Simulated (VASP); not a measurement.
# C in VASP: a series of runs, part 2 of 2

VASP 6.6.1.

## 3. Single point, PBE (strain along c alone, the other axes held: +3.0 %, then relaxed in part)

Input file INCAR:

```
SYSTEM = C
PREC = Accurate
ENCUT = 520
EDIFF = 1E-6
ISMEAR = 0
SIGMA = 0.1
LREAL = .False.
LASPH = .True.
NELM = 100
ALGO = Normal
ISIF = 2
LWAVE = .False.
LCHARG = .True.
GGA = PE
LELF = .True.
LVHAR = .True.
NBANDS = 26
```

Input file KPOINTS:

```
Automatic mesh
0
Gamma
  14 8 4
  0 0 0
```

Input file POSCAR:

```
C
1.0
    2.4665773906      0.0000000000      0.0000000000
    0.0000000000      4.2720832870      0.0000000000
    0.0000000000      0.0000000000      8.7833658768
C
8
Direct
    0.5000000000      0.6666084093      0.5000000000
    0.0000000000      0.8333915907      0.5000000000
    0.5000000000      0.1666084093      0.0000000000
    0.0000000000      0.3333915907      0.0000000000
    0.0000000000      0.6666084093      0.0000000000
    0.5000000000      0.8333915907      0.0000000000
    0.0000000000      0.1666084093      0.5000000000
    0.5000000000      0.3333915907      0.5000000000
```

Potentials or basis: VASP PAW PBE potentials, release 64 (C).

Launch:

```
$ cat potpaw_PBE.64/C/POTCAR > POTCAR
$ mpirun -np 1 vasp_std > vasp.out
```

OUTCAR:

```text
SYSTEM = C
   PREC = Accurate
   ENCUT = 520
   EDIFF = 1E-6
   ISMEAR = 0
   LREAL = .False.
   LASPH = .True.
   NELM = 100
   ISIF = 2
   GGA = PE

 ion  position               nearest neighbor table
   1  0.500  0.667  0.500-   8 1.42   2 1.42   2 1.42
   2  0.000  0.833  0.500-   7 1.42   1 1.42   1 1.42
   3  0.500  0.167  0.000-   6 1.42   4 1.42   4 1.42
   4  0.000  0.333  0.000-   5 1.42   3 1.42   3 1.42
   5  0.000  0.667  0.000-   4 1.42   6 1.42   6 1.42
   6  0.500  0.833  0.000-   3 1.42   5 1.42   5 1.42
   7  0.000  0.167  0.500-   2 1.42   8 1.42   8 1.42
   8  0.500  0.333  0.500-   1 1.42   7 1.42   7 1.42

  LATTYP: Found a simple orthorhombic cell.
 ALAT       =     2.4665773906
 B/A-ratio  =     1.7319883427
 C/A-ratio  =     3.5609528857

  Lattice vectors:

 A1 = (   2.4665773906,   0.0000000000,   0.0000000000)
 A2 = (   0.0000000000,   4.2720832870,   0.0000000000)
 A3 = (   0.0000000000,   0.0000000000,   8.7833658768)

[... 201 lines left out ...]
 cond. band min:       2.8319442397   @ k =   0.3571   0.0000   0.0000
 fundamental gap:      0.5390445474
 Fermi energy:         2.5652525467

 k-point     1 :       0.0000    0.0000    0.0000
  band No.  band energies     occupation
      1     -16.9404      2.00000
      2     -16.9141      2.00000
      3     -11.6962      2.00000
      4     -11.6793      2.00000
      5     -10.6552      2.00000
      6     -10.6413      2.00000
[... 685 lines left out ...]
     25      11.8718      0.00000
     26      11.8718      0.00000

 [... further k-points ...]

------------------------ aborting loop because EDIFF is reached ----------------------------------------

  FORCE on cell =-STRESS in cart. coord.  units (eV):
  Direction    XX          YY          ZZ          XY          YZ          ZX
  --------------------------------------------------------------------------------------
  -------------------------------------------------------------------------------------
  Total        0.3962463      0.2052364     -0.0311470      0.0000000      0.0000000      0.0000000
  in kB        6.8593091      3.5527892     -0.5391776      0.0000000      0.0000000      0.0000000
  external PRESSURE =       3.2909736 kB  Pullay stress =       0.0000000 kB

 VOLUME and BASIS-vectors are now :
 -----------------------------------------------------------------------------
  energy-cutoff  :      520.00
  volume of cell :       92.55
      direct lattice vectors                 reciprocal lattice vectors
     2.466577391  0.000000000  0.000000000     0.405420079  0.000000000  0.000000000
     0.000000000  4.272083287  0.000000000     0.000000000  0.234077833  0.000000000
     0.000000000  0.000000000  8.783365877     0.000000000  0.000000000  0.113851571

 POSITION                                       TOTAL-FORCE (eV/Angst)
 -----------------------------------------------------------------------------------
      1.23329      2.84781      4.39168        -0.000000     -0.000019      0.000000
      0.00000      3.56032      4.39168        -0.000000      0.000019      0.000000
      1.23329      0.71177      0.00000         0.000000     -0.000019      0.000000
      0.00000      1.42428      0.00000        -0.000000      0.000019     -0.000000
      0.00000      2.84781      0.00000         0.000000     -0.000019      0.000000
      1.23329      3.56032      0.00000        -0.000000      0.000019     -0.000000
      0.00000      0.71177      4.39168        -0.000000     -0.000019      0.000000
      1.23329      1.42428      4.39168         0.000000      0.000019     -0.000000
 -----------------------------------------------------------------------------------
    total drift:                                0.000000      0.000000      0.000000

  FREE ENERGIE OF THE ION-ELECTRON SYSTEM (eV)
  ---------------------------------------------------
  free  energy   TOTEN  =       -73.8133837619 eV

  energy  without entropy=      -73.8133831842  energy(sigma->0) =      -73.81338347
```

stdout:

```text
POSCAR found type information on POSCAR C
 POSCAR found :  1 types and       8 ions
 scaLAPACK will be used
 LDA part: xc-table for (Slater+PW92), standard interpolation
 POSCAR, INCAR and KPOINTS ok, starting setup
 FFT: planning ... GRIDC
 FFT: planning ... GRID_SOFT
 FFT: planning ... GRID
 WAVECAR not read
 entering main loop
```

It took 3 min on 1 thread of Intel Xeon Platinum 8259CL at 2.50GHz (Skylake/Cascade Lake), shared host; peak memory 0.31 GiB.

Results:

| Property | Result |
| --- | --- |
| Free energy | -73.8134 eV |
| Pressure | 0.3 GPa |

Stress tensor (GPa, compression positive):
```
 0.69  0.00  0.00
 0.00  0.36  0.00
 0.00  0.00 -0.05
```

Caveat: the cell differs from its parent crystal (strain along c alone, the other axes held: +3.0 %, then relaxed in part); this functional lacks dispersion, which binds layers or chains, so the pressure and a relaxed spacing across them are unreliable.

## 4. Single point, PBE (biaxial strain in the a-b plane: -3.0 %, then relaxed in part)

Input file INCAR:

```
SYSTEM = C
ALGO     = Normal         ! electronic algorithm
EDIFF    = 1E-6           ! SCF threshold, eV
ENCUT    = 520            ! plane-wave cutoff, eV
GGA      = PE             ! functional
ISIF     = 2              ! what is computed and relaxed
ISMEAR   = 0              ! smearing method
LASPH    = .TRUE.         ! aspherical terms in the spheres
LCHARG   = .FALSE.        ! write CHGCAR
LREAL    = .FALSE.        ! projectors in reciprocal space
LWAVE    = .FALSE.        ! write WAVECAR
NBANDS   = 26             ! bands
NELM     = 80             ! most SCF steps
PREC     = Accurate       ! precision mode
SIGMA    = 0.1            ! smearing width, eV
```

Input file KPOINTS:

```
k-points
0
G
  14 8 4
  0 0 0
```

Input file POSCAR:

```
C
1.0
    2.3925731495      0.0000000000      0.0000000000
    0.0000000000      4.1439072998      0.0000000000
    0.0000000000      0.0000000000      8.6767884550
C
8
Direct
    0.5000000000      0.4166128482      0.7499288008
    0.5000000000      0.9166128482      0.2500711992
    0.5000000000      0.5833871518      0.2500711992
    0.5000000000      0.0833871518      0.7499288008
    0.0000000000      0.9166128482      0.7499288008
    0.0000000000      0.4166128482      0.2500711992
    0.0000000000      0.0833871518      0.2500711992
    0.0000000000      0.5833871518      0.7499288008
```

Launch:

```
$ cat potpaw_PBE.64/C/POTCAR > POTCAR
$ mpirun -np 1 vasp_std > vasp.out
```

It took 5.9 min on 1 thread of Oxide Virtual Turin-like, shared host; peak memory 0.27 GiB.

The run converged. Its results:

| Item | Value |
| --- | --- |
| Free energy | -73.2602 eV |
| Pressure | 22.5 GPa |

Stress tensor (GPa, compression positive):
```
33.98  0.00  0.00
 0.00 33.64  0.00
 0.00  0.00 -0.06
```

Caveat: the cell differs from its parent crystal (biaxial strain in the a-b plane: -3.0 %, then relaxed in part); the stress differs along the axes, from -0 to 34 GPa; this functional lacks dispersion, which binds layers or chains, so the pressure and a relaxed spacing across them are unreliable.

## 5. Single point, PBE (biaxial strain in the a-b plane: -3.0 %)

Input file INCAR:

```
  PREC = Accurate
  ENCUT = 520
  EDIFF = 1E-6
  ISMEAR = 0
  SIGMA = 0.1
  LREAL = F
  LASPH = T
  NELM = 100
  ALGO = Normal
  ISIF = 2
  LWAVE = F
  LCHARG = F
  GGA = PE
  NBANDS = 26
```

Input file KPOINTS:

```
Automatic mesh
0
Gamma
  14 8 4
```

POSCAR is that of step 4.

Launch:

```
$ cat potpaw_PBE.64/C/POTCAR > POTCAR
$ mpirun -np 1 vasp_std > vasp.out
```

Run time: 5.1 min. Hardware: 1 thread of Oxide Virtual Turin-like, shared host; peak memory 0.27 GiB.

It converged, with:

* Free energy: -73.2602 eV
* Pressure: 22.5 GPa

Stress tensor (GPa, compression positive):
```
33.98  0.00  0.00
 0.00 33.64  0.00
 0.00  0.00 -0.06
```

Caveat: the cell differs from its parent crystal (biaxial strain in the a-b plane: -3.0 %); the stress differs along the axes, from -0 to 34 GPa; this functional lacks dispersion, which binds layers or chains, so the pressure and a relaxed spacing across them are unreliable.

## 6. Single point, PBE (biaxial strain in the a-b plane: -2.0 %)

Input file INCAR:

```
SYSTEM = C
ALGO = Normal
EDIFF = 1E-6
ENCUT = 520
GGA = PE
ISIF = 2
ISMEAR = 0
LASPH = .TRUE.
LCHARG = .TRUE.
LELF = .TRUE.
LREAL = .FALSE.
LVHAR = .TRUE.
LWAVE = .FALSE.
NBANDS = 26
NELM = 80
PREC = Accurate
SIGMA = 0.1
```

Input file KPOINTS:

```
k-points
0
G
  14 8 4
  0 0 0
```

Input file POSCAR:

```
C
1.0
    2.4172388521      0.0000000000      0.0000000000
    0.0000000000      4.1866279936      0.0000000000
    0.0000000000      0.0000000000      8.6256482480
C
8
Direct
    0.5000000000      0.4166108327      0.7500933214
    0.5000000000      0.9166108327      0.2499066786
    0.5000000000      0.5833891673      0.2499066786
    0.5000000000      0.0833891673      0.7500933214
    0.0000000000      0.9166108327      0.7500933214
    0.0000000000      0.4166108327      0.2499066786
    0.0000000000      0.0833891673      0.2499066786
    0.0000000000      0.5833891673      0.7500933214
```

Potentials or basis: VASP PAW PBE potentials, release 64 (C).

Launch:

```
$ cat potpaw_PBE.64/C/POTCAR > POTCAR
$ mpirun -np 1 vasp_std > vasp.out
```

Wall time 5.1 min (1 thread of Oxide Virtual Turin-like, shared host); peak memory 0.27 GiB.

Results (log left out):

```
Free energy : -73.5685 eV
Pressure    : 14.5 GPa
```

Stress tensor (GPa, compression positive):
```
21.96  0.00  0.00
 0.00 21.62  0.00
 0.00  0.00 -0.04
```

Caveat: the cell differs from its parent crystal (biaxial strain in the a-b plane: -2.0 %); the stress differs along the axes, from -0 to 22 GPa; this functional lacks dispersion, which binds layers or chains, so the pressure and a relaxed spacing across them are unreliable.

## 7. Overview

```csv
cell,pressure (GPa)
"a = 2.467, b = 4.272, c = 8.698 Å, 8 atoms, atomic positions A",0.3
"a = 2.467, b = 4.272, c = 8.783 Å, 8 atoms, atomic positions A",0.3
"a = 2.393, b = 4.144, c = 8.677 Å, 8 atoms, atomic positions B",22.5
"a = 2.417, b = 4.187, c = 8.626 Å, 8 atoms, atomic positions B",14.5
```

Alike in all rows: task single point; level PBE; potentials or basis VASP PAW PBE potentials, release 64 (C); no spin polarisation; k mesh 14 × 8 × 4; cutoff (eV) 520; smearing gaussian 0.1 eV.

Caveats: this functional lacks dispersion, which binds layers or chains, so the pressure and a relaxed spacing across them are unreliable; the stress differs along the axes, from -0 to 34 GPa (at least some runs); the stress differs along the axes, from -0 to 22 GPa (at least some runs).

Absolute energies hang on the potentials; compare differences alone.
